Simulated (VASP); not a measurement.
# Sc in VASP: single point with PBEsol+D3(BJ)

Aim: the single point of Sc with PBEsol+D3(BJ).

Program: VASP 6.6.1. These are calculated values, not measurements. Logs are shortened: lines on timing, memory, paths and dates and some standing lists are left out, and cuts for length are marked.

### Step 1. The cell of the first run

The cell holds a slab with vacuum, 3 atoms: a = 3.117 Å, b = 3.117 Å, c = 25.028 Å, α = 90.00°, β = 90.00°, γ = 120.00°.

### Step 2. Single point, PBEsol+D3(BJ)

File INCAR:

```
SYSTEM = Sc
PREC = Accurate
ENCUT = 400
EDIFF = 1E-6
ISMEAR = 1
SIGMA = 0.1
LREAL = .FALSE.
LASPH = .TRUE.
NELM = 120
ALGO = Normal
ISIF = 2
LWAVE = .FALSE.
LCHARG = .TRUE.
LDIPOL = .TRUE.
IDIPOL = 3
DIPOL = 0.5 0.5 0.382
GGA = PS
IVDW = 12
LELF = .TRUE.
LVHAR = .TRUE.
LVACPOTAV = .TRUE.
NBANDS = 24
GGA_COMPAT = .FALSE.
NELMDL = -8
```

File KPOINTS:

```
regular mesh
0
G
  12 12 1
  0 0 0
```

File POSCAR:

```
Sc
1.0
    3.1168847833      0.0000000000      0.0000000000
   -1.5584423917      2.6993014030      0.0000000000
    0.0000000000      0.0000000000     25.0276862197
Sc
3
Direct
    0.3333333333      0.6666666667      0.2796902574
    0.6666666667      0.3333333333      0.3803108585
    0.3333333333      0.6666666667      0.4850973463
```

Potentials or basis: VASP PAW PBE potentials, release 64 (Sc_sv).

Run with:

```
cat potpaw_PBE.64/Sc_sv/POTCAR > POTCAR
mpirun -np 1 vasp_std > vasp.out
```

OUTCAR:

```text
SYSTEM = Sc
   PREC = Accurate
   ENCUT = 400
   EDIFF = 1E-6
   ISMEAR = 1
   LREAL = .FALSE.
   LASPH = .TRUE.
   NELM = 120
   ISIF = 2
   GGA = PS
   IVDW = 12
   NELMDL = -8
 IVDW          = 12

 ion  position               nearest neighbor table
   1  0.333  0.667  0.280-   2 3.10   2 3.10   2 3.10
   2  0.667  0.333  0.380-   1 3.10   1 3.10   1 3.10   3 3.18   3 3.18   3 3.18
   3  0.333  0.667  0.485-   2 3.18   2 3.18   2 3.18

  LATTYP: Found a hexagonal cell.
 ALAT       =     3.1168847833
 C/A-ratio  =     8.0297117025

  Lattice vectors:

 A1 = (   3.1168847833,   0.0000000000,   0.0000000000)
 A2 = (  -1.5584423917,   2.6993014030,   0.0000000000)
 A3 = (   0.0000000000,   0.0000000000,  25.0276862197)

Analysis of symmetry for initial positions (statically):
=====================================================================
 Subroutine PRICEL returns:
 Original cell was already a primitive cell.

 Routine SETGRP: Setting up the symmetry group for a
 hexagonal supercell.

 Subroutine GETGRP returns: Found  6 space group operations
 (whereof  6 operations were pure point group operations)
 out of a pool of 24 trial point group operations.

The static configuration has the point symmetry C_3v.

Analysis of symmetry for dynamics (positions and initial velocities):
=====================================================================
 Subroutine PRICEL returns:
 Original cell was already a primitive cell.

 Routine SETGRP: Setting up the symmetry group for a
 hexagonal supercell.

 Subroutine GETGRP returns: Found  6 space group operations
 (whereof  6 operations were pure point group operations)
 out of a pool of 24 trial point group operations.

The dynamic configuration has the point symmetry C_3v.

 Subroutine INISYM returns: Found  6 space group operations
 (whereof  6 operations are pure point group operations),
 and found     1 'primitive' translations

----------------------------------------------------------------------------------------

                                     Primitive cell

  volume of cell :     210.5682

  direct lattice vectors                    reciprocal lattice vectors
     3.116884783  0.000000000  0.000000000     0.320833162  0.185233112  0.000000000
    -1.558442392  2.699301403  0.000000000     0.000000000  0.370466225  0.000000000
     0.000000000  0.000000000 25.027686220     0.000000000  0.000000000  0.039955751

  length of vectors
     3.116884783  3.116884783 25.027686220     0.370466225  0.370466225  0.039955751

  position of ions in fractional coordinates (direct lattice)
     0.333333333  0.666666667  0.279690257
     0.666666667  0.333333333  0.380310859
     0.333333333  0.666666667  0.485097346

  ion indices of the primitive-cell ions
   primitive index   ion index
                 1           1
                 2           2
                 3           3

----------------------------------------------------------------------------------------

 KPOINTS: regular mesh

Automatic generation of k-mesh.
 Grid dimensions read from file:
 generate k-points for:   12   12    1

 Generating k-lattice:

  Cartesian coordinates                     Fractional coordinates (reciprocal lattice)
     0.026736097  0.015436093  0.000000000     0.083333333 -0.000000000  0.000000000
     0.000000000  0.030872185  0.000000000     0.000000000  0.083333333  0.000000000
     0.000000000  0.000000000  0.039955751     0.000000000  0.000000000  1.000000000

  Length of vectors
     0.030872185  0.030872185  0.039955751

  Shift w.r.t. Gamma in fractional coordinates (k-lattice)
     0.000000000  0.000000000  0.000000000

 Subroutine IBZKPT returns following result:
 ===========================================

 Found     19 irreducible k-points:

 Following reciprocal coordinates:
            Coordinates               Weight
  0.000000  0.000000  0.000000      1.000000
  0.083333  0.000000  0.000000      6.000000
  0.166667  0.000000  0.000000      6.000000
  0.250000  0.000000  0.000000      6.000000
  0.333333  0.000000  0.000000      6.000000
  0.416667 -0.000000  0.000000      6.000000
[... 11 lines left out ...]
  0.333333  0.250000  0.000000     12.000000
  0.333333  0.333333  0.000000      2.000000
   k-points           NKPTS =     19   k-points in BZ     NKDIM =     19   number of bands    NBANDS=     24
   number of dos      NEDOS =    301   number of ions     NIONS =      3
   total plane-waves  NPLWV =  67200
   dimension x,y,z NGX =    20 NGY =   20 NGZ =  168
   dimension x,y,z NGXF=    40 NGYF=   40 NGZF=  336
   ions per type =               3
   NGX,Y,Z   is equivalent  to a cutoff of  10.67, 10.67, 11.16 a.u.
   NGXF,Y,Z  is equivalent  to a cutoff of  21.33, 21.33, 22.32 a.u.
 SYSTEM =  Sc
   PREC   = accura    normal or accurate (medium, high low for compatibility)
   ISTART =      0    job   : 0-new  1-cont  2-samecut
   ICHARG =      2    charge: 1-file 2-atom 10-const
   ISPIN  =      1    spin polarized calculation?
   LNONCOLLINEAR =      F non collinear calculations
   LSORBIT =      F    spin-orbit coupling
   LASPH  =      T    aspherical Exc in radial PAW
   ENCUT  =  400.0 eV  29.40 Ry    5.42 a.u.   5.08  5.08 40.81*2*pi/ulx,y,z
   NELM   =    120;   NELMIN=  2; NELMDL= -8     # of ELM steps
   EDIFF  = 0.1E-05   stopping-criterion for ELM
   LREAL  =      F    real-space projection
   EDIFFG = 0.1E-04   stopping-criterion for IOM
   NSW    =      0    number of steps for IOM
   IBRION =     -1    ionic relax: 0-MD 1-quasi-New 2-CG
   NFREE  =      0    steps in history (QN), initial steepest desc. (CG)
   ISIF   =      2    stress and relaxation
   ISYM   =      2    0-nonsym 1-usesym 2-fastsym
   POTIM  = 0.5000    time-step for ionic-motion
   TEBEG  =    0.0;   TEEND  =   0.0 temperature during run
   PSTRESS=    0.0 pullay stress
   NELECT =      33.0000    total number of electrons
   NUPDOWN=      -1.0000    fix difference up-down
   EMIN   =  10.00;   EMAX   =-10.00  energy-range for DOS
   EFERMI =   0.00;   METHOD = LEGACY
   ISMEAR =     1;   SIGMA  =   0.10  broadening in eV -4-tet -1-fermi 0-gaus
   EFERMI_NEDOS =   21; number of points for ismear=-14 and -15
   IALGO  =     38    algorithm
   IMIX   =      4    mixing-type and parameters
     AMIX     =   0.40;   BMIX     =  1.00
     AMIX_MAG =   1.60;   BMIX_MAG =  1.00
  volume/ion in A,a.u.               =      70.19       473.66
  Fermi-wavevector in a.u.,A,eV,Ry     =   0.882636  1.667941 10.599580  0.779047
  Thomas-Fermi vector in A             =   2.003295
   LORBIT       =      0    0 simple, 1 ext, 2 COOP (PROOUT), +10 PAW based schemes
   GGA     = PS    functional components
   LHFCALC =     F    Hartree Fock is set to
   AEXX    =    0.0000 exact exchange contribution
   IVDW    =    12    specifies the selected vdW correction
   LEPSILON=     F    determine dielectric tensor
   LRPA    =     F    only Hartree local field effects (RPA)
 non-spin polarized calculation
 Methfessel and Paxton  Order N= 1 SIGMA  =   0.10
  energy-cutoff  :      400.00
  volume of cell :      210.57
 maximum number of plane-waves:      3863
   NGX = 11   NGY = 11   NGZ = 81

 dipolmoment           0.000000      0.000000     -0.014679 electrons x Angstroem

 number of electron      32.9999995 magnetization

 dipolmoment           0.000000      0.000000      0.004829 electrons x Angstroem

 Free energy of the ion-electron system (eV)
  ---------------------------------------------------
  ext. energy  EPLUGINS =         0.00000000
  ---------------------------------------------------
  free energy    TOTEN  =       -18.15345923 eV

  energy without entropy =      -18.15175221  energy(sigma->0) =      -18.15289022

 E-fermi :  -1.0427     XC(G=0):  -4.0474

 val. band max:       -1.0643850797   @ k =   0.2500   0.0833   0.0000
 cond. band min:      -1.0385200962   @ k =   0.0000   0.0000   0.0000
 fundamental gap:      0.0258649834
 Fermi energy:        -1.0427077726

 k-point     1 :       0.0000    0.0000    0.0000
  band No.  band energies     occupation
      1     -50.3268      2.00000
      2     -50.2306      2.00000
      3     -49.7250      2.00000
      4     -29.1483      2.00000
      5     -29.0512      2.00000
      6     -28.7925      2.00000
[... 16 lines left out ...]
     23       0.6204     -0.00000
     24       1.0270      0.00000

 k-point     2 :       0.0833    0.0000    0.0000
  band No.  band energies     occupation
      1     -50.3220      2.00000
      2     -50.2257      2.00000
      3     -49.7204      2.00000
      4     -29.1408      2.00000
      5     -29.0464      2.00000
      6     -28.8262      2.00000
[... 16 lines left out ...]
     23       0.7511     -0.00000
     24       0.9260     -0.00000

 k-point     3 :       0.1667    0.0000    0.0000
  band No.  band energies     occupation
      1     -50.3089      2.00000
      2     -50.2123      2.00000
      3     -49.7076      2.00000
      4     -29.1208      2.00000
      5     -29.0336      2.00000
      6     -28.9166      2.00000
[... 16 lines left out ...]
     23       0.9943      0.00000
     24       1.1250      0.00000

 k-point     4 :       0.2500    0.0000    0.0000
  band No.  band energies     occupation
      1     -50.2909      2.00000
      2     -50.1940      2.00000
      3     -49.6902      2.00000
      4     -29.0961      2.00000
      5     -29.0420      2.00000
      6     -29.0111      2.00000
[... 16 lines left out ...]
     23       1.2055      0.00000
     24       1.5129      0.00000

 k-point     5 :       0.3333    0.0000    0.0000
  band No.  band energies     occupation
      1     -50.2729      2.00000
      2     -50.1756      2.00000
      3     -49.6727      2.00000
      4     -29.1601      2.00000
      5     -29.0847      2.00000
      6     -29.0608      2.00000
[... 316 lines left out ...]
 k-point    17 :       0.2500    0.2500    0.0000
  band No.  band energies     occupation
      1     -50.2548      2.00000
      2     -50.1572      2.00000
      3     -49.6552      2.00000
      4     -29.1852      2.00000
      5     -29.1031      2.00000
      6     -29.0478      2.00000
[... 16 lines left out ...]
     23       1.1546      0.00000
     24       1.7905      0.00000

 k-point    18 :       0.3333    0.2500    0.0000
  band No.  band energies     occupation
      1     -50.2482      2.00000
      2     -50.1504      2.00000
      3     -49.6487      2.00000
      4     -29.1890      2.00000
      5     -29.1071      2.00000
      6     -29.0491      2.00000
[... 16 lines left out ...]
     23       1.2417      0.00000
     24       2.0946      0.00000

 k-point    19 :       0.3333    0.3333    0.0000
  band No.  band energies     occupation
      1     -50.2457      2.00000
      2     -50.1480      2.00000
      3     -49.6463      2.00000
      4     -29.1339      2.00000
      5     -29.1259      2.00000
      6     -29.0508      2.00000
[... 16 lines left out ...]
     23       1.3159      0.00000
     24       2.1197      0.00000

------------------------ aborting loop because EDIFF is reached ----------------------------------------

 Edisp (eV)   -0.87460

 E8    (eV) :    -0.6381

  FORCE on cell =-STRESS in cart. coord.  units (eV):
  Direction    XX          YY          ZZ          XY          YZ          ZX
  --------------------------------------------------------------------------------------
  -------------------------------------------------------------------------------------
  Total       0.95437     0.95437    -0.27291    -0.00000     0.00000    -0.00000
  in kB       7.26165     7.26165    -2.07651    -0.00000     0.00000    -0.00000
  external pressure =        4.15 kB  Pullay stress =        0.00 kB

 VOLUME and BASIS-vectors are now :
 -----------------------------------------------------------------------------
  energy-cutoff  :      400.00
  volume of cell :      210.57
      direct lattice vectors                 reciprocal lattice vectors
     3.116884783  0.000000000  0.000000000     0.320833162  0.185233112  0.000000000
    -1.558442392  2.699301403  0.000000000     0.000000000  0.370466225  0.000000000
     0.000000000  0.000000000 25.027686220     0.000000000  0.000000000  0.039955751

 POSITION                                       TOTAL-FORCE (eV/Angst)
 -----------------------------------------------------------------------------------
     -0.00000      1.79953      7.00000         0.000000     -0.000000     -0.060927
      1.55844      0.89977      9.51830         0.000000      0.000000      0.200038
     -0.00000      1.79953     12.14086        -0.000000     -0.000000     -0.139112
 -----------------------------------------------------------------------------------
    total drift:                                0.000000     -0.000000      0.000105

  FREE ENERGIE OF THE ION-ELECTRON SYSTEM (eV)
  ---------------------------------------------------
  free  energy   TOTEN  =       -19.0280584517 eV

  energy  without entropy=      -19.0263514288  energy(sigma->0) =      -19.02748944

 vacuum level on the upper side and lower side of the slab         2.683         2.580
```

Wall time 2.8 min (1 thread of Intel Xeon 8481C, shared host); peak memory 0.27 GiB.

What came out:

```
Free energy                : -19.0281 eV
Largest force              : 0.200 eV/Å
Band gap on the k mesh     : zero (an odd number of electrons rules out a gap without spin polarisation)
Dispersion energy per atom : -0.292 eV
```

Forces on the atoms (eV/Å):
```
Sc   0.000  0.000 -0.061
Sc   0.000  0.000  0.200
Sc   0.000  0.000 -0.139
```

Caveat: the PAW data sets were made with another functional, which shifts forces and pressure a little.

The gap in the log of VASP goes by the Fermi energy; the results here count the filled bands.